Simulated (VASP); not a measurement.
Set up this calculation in VASP 6.6.1, as the native input.

```
Task                   : single point
Functional             : PBE
Potentials or basis    : VASP PAW PBE potentials, release 64 (W_sv, Cl)
Cutoff                 : 520 eV
k mesh                 : 4 × 4 × 1
Occupations            : gaussian, width 0.1 eV
Spin                   : no spin polarisation
Dipole correction      : yes
Further INCAR settings : LREAL = Auto; ALGO = Normal; EDIFF = 1e-06; NBANDS = 130
```

The structure of W16Cl lies in POSCAR:

```
W16Cl
1.0
    6.3673983380      0.0000000000      0.0000000000
    0.0000000000      6.3673983380      0.0000000000
    0.0000000000      0.0000000000     20.1425770443
W Cl
16 1
Direct
    0.2500000000      0.2500000000      0.1985843217
    0.2500000000      0.7500000000      0.1985843217
    0.7500000000      0.2500000000      0.1985843217
    0.7500000000      0.7500000000      0.1985843217
    0.0000000000      0.0000000000      0.2776134142
    0.0000000000      0.5000000000      0.2776134142
    0.5000000000      0.0000000000      0.2776134142
    0.5000000000      0.5000000000      0.2776134142
    0.2500000000      0.2500000000      0.3599451664
    0.2500000000      0.7500000000      0.3599451664
    0.7500000000      0.2500000000      0.3599451664
    0.7500000000      0.7500000000      0.3599451664
    0.0000000000      0.0000000000      0.4290700751
    0.0000000000      0.5000000000      0.4290700751
    0.5000000000      0.0000000000      0.4290700751
    0.5000000000      0.5000000000      0.4290700751
    0.0625000000      0.0625000000      0.5421436483
```

These files were run (other wordings do the same):

INCAR

```
ALGO = Normal
DIPOL = 0.5 0.5 0.330
EDIFF = 1E-6
ENCUT = 520
GGA = PE
IDIPOL = 3
ISIF = 2
ISMEAR = 0
LASPH = True
LCHARG = False
LDIPOL = True
LREAL = Auto
LWAVE = False
NBANDS = 130
NELM = 60
PREC = Accurate
SIGMA = 0.1
```

KPOINTS

```
k-points
0
Gamma
  4 4 1
```

Potentials or basis: VASP PAW PBE potentials, release 64 (W_sv, Cl).

The run is started by

```bash
$ cat potpaw_PBE.64/W_sv/POTCAR potpaw_PBE.64/Cl/POTCAR > POTCAR
$ mpirun -np 1 vasp_std > vasp.out
```

Results of the run:

```json
{
  "Largest force": "2.224 eV/Å",
  "Band gap on the k mesh": "zero (an odd number of electrons rules out a gap without spin polarisation)"
}
```

Caveat: spin-orbit coupling is left out, which moves the levels of the heavy elements.

Wall time 79 min on 1 thread of Intel Xeon 8259CL (shared host), peak memory 0.97 GiB.
